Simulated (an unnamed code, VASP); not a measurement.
# LiSi16: VASP beside the unnamed code

File INCAR:

```
ALGO     = Normal         # electronic algorithm
EDIFF    = 1E-6           # SCF threshold, eV
EDIFFG   = -0.08          # ionic threshold
ENCUT    = 520            # plane-wave cutoff, eV
GGA      = PS             # functional
IBRION   = 2              # ionic algorithm
ISIF     = 2              # what is computed and relaxed
ISMEAR   = -1             # smearing method
ISPIN    = 2              # spin polarisation
KPAR     = 2            
LASPH    = T              # aspherical terms in the spheres
LCHARG   = F              # write CHGCAR
LORBIT   = 11             # projections on sites
LREAL    = Auto         
LWAVE    = F              # write WAVECAR
MAGMOM   = 0 0 0 0 0 0 0 0 0 0 0 0 0 0 0 0 1 # initial moments
NELM     = 150            # most SCF steps
NSW      = 45             # ionic steps
PREC     = Accurate       # precision mode
SIGMA    = 0.05           # smearing width, eV
```

Contents of KPOINTS:

```
k-points
0
Gamma
  2 2 2
```

POSCAR

```
LiSi16
1.0
    0.0000000000      5.4300000000      5.4300000000
    5.4300000000      0.0000000000      5.4300000000
    5.4300000000      5.4300000000      0.0000000000
Si Li
16 1
Direct
    0.0000000000      0.0000000000      0.0000000000
    0.1250000000      0.1250000000      0.1250000000
    0.0000000000      0.0000000000      0.5000000000
    0.1250000000      0.1250000000      0.6250000000
    0.0000000000      0.5000000000      0.0000000000
    0.1250000000      0.6250000000      0.1250000000
    0.0000000000      0.5000000000      0.5000000000
    0.1250000000      0.6250000000      0.6250000000
    0.5000000000      0.0000000000      0.0000000000
    0.6250000000      0.1250000000      0.1250000000
    0.5000000000      0.0000000000      0.5000000000
    0.6250000000      0.1250000000      0.6250000000
    0.5000000000      0.5000000000      0.0000000000
    0.6250000000      0.6250000000      0.1250000000
    0.5000000000      0.5000000000      0.5000000000
    0.6250000000      0.6250000000      0.6250000000
    0.7474589000      0.2440536000      0.7472077000
```

Input for the unnamed code:

```yaml
crystal:
  lattice:
    - [0.0, 5.43, 5.43]
    - [5.43, 0.0, 5.43]
    - [5.43, 5.43, 0.0]
  atoms:
    - { symbol: Si, position: [0.0, 0.0, 0.0] }
    - { symbol: Si, position: [0.125, 0.125, 0.125] }
    - { symbol: Si, position: [0.0, 0.0, 0.5] }
    - { symbol: Si, position: [0.125, 0.125, 0.625] }
    - { symbol: Si, position: [0.0, 0.5, 0.0] }
    - { symbol: Si, position: [0.125, 0.625, 0.125] }
    - { symbol: Si, position: [0.0, 0.5, 0.5] }
    - { symbol: Si, position: [0.125, 0.625, 0.625] }
    - { symbol: Si, position: [0.5, 0.0, 0.0] }
    - { symbol: Si, position: [0.625, 0.125, 0.125] }
    - { symbol: Si, position: [0.5, 0.0, 0.5] }
    - { symbol: Si, position: [0.625, 0.125, 0.625] }
    - { symbol: Si, position: [0.5, 0.5, 0.0] }
    - { symbol: Si, position: [0.625, 0.625, 0.125] }
    - { symbol: Si, position: [0.5, 0.5, 0.5] }
    - { symbol: Si, position: [0.625, 0.625, 0.625] }
    - { symbol: Li, position: [0.7474589, 0.2440536, 0.7472077], spin: 1.0 }
magnetization:
  spin_polarized: true
basis:
  ecutwfc: 420.0
kpoints:
  mp_grid: { grid: [2, 2, 2] }
hamiltonian:
  xc: pbesol
  pseudopotentials: { kind: paw, paw: { folder: soft_1 } }
scf:
  occupations: { method: fermi_dirac, width: 0.05 }
  lower_state_search: "off"
relax:
  f_tol: 0.08
  max_steps: 25
  adjacent_minimum: "off"
```

Alike in both runs: task relaxation of the atoms; functional PBEsol; k mesh 2 × 2 × 2; occupations fermi-dirac, width 0.05 eV; collinear spin.

|  | VASP | unnamed code |
| --- | --- | --- |
| version | VASP 6.6.1 | unnamed code |
| potentials or method | VASP PAW PBE potentials, release 64 (Si, Li_sv) | scalar-relativistic, plane waves, PAW |
| plane-wave cutoff (eV) | 520 | 420 |
| valence electrons in the cell | 67 | 67 |

|  | VASP | unnamed code | unnamed code less VASP |
| --- | --- | --- | --- |
| net moment per atom (μB) | 0.00 | 0.00 | 0.000 |

VASP's potentials were made for PBE, not for PBEsol, and the unnamed code warns of the same on its side. The unnamed code's warnings: seeded moment not kept.

The k mesh is coarse, so the values compare programs but aren't converged. Noted on VASP's run: the cutoff is under 1.25 times that of the potentials, so the pressure is a little rough.

Time and hardware:

- unnamed code: 44 s of wall time on 1 thread of an Arm Neoverse V1, started by `dft run input.yaml --threads 1 --pin off --max-ram 3072MiB --backend cpu --events-out ev --progress --plain --runs-dir out`.

Each time is that of a single run on a shared host, so it is rough. The unnamed code's time covers its whole relaxation, of 3 steps. The unnamed code was a development build. These times show the scale of the cost.
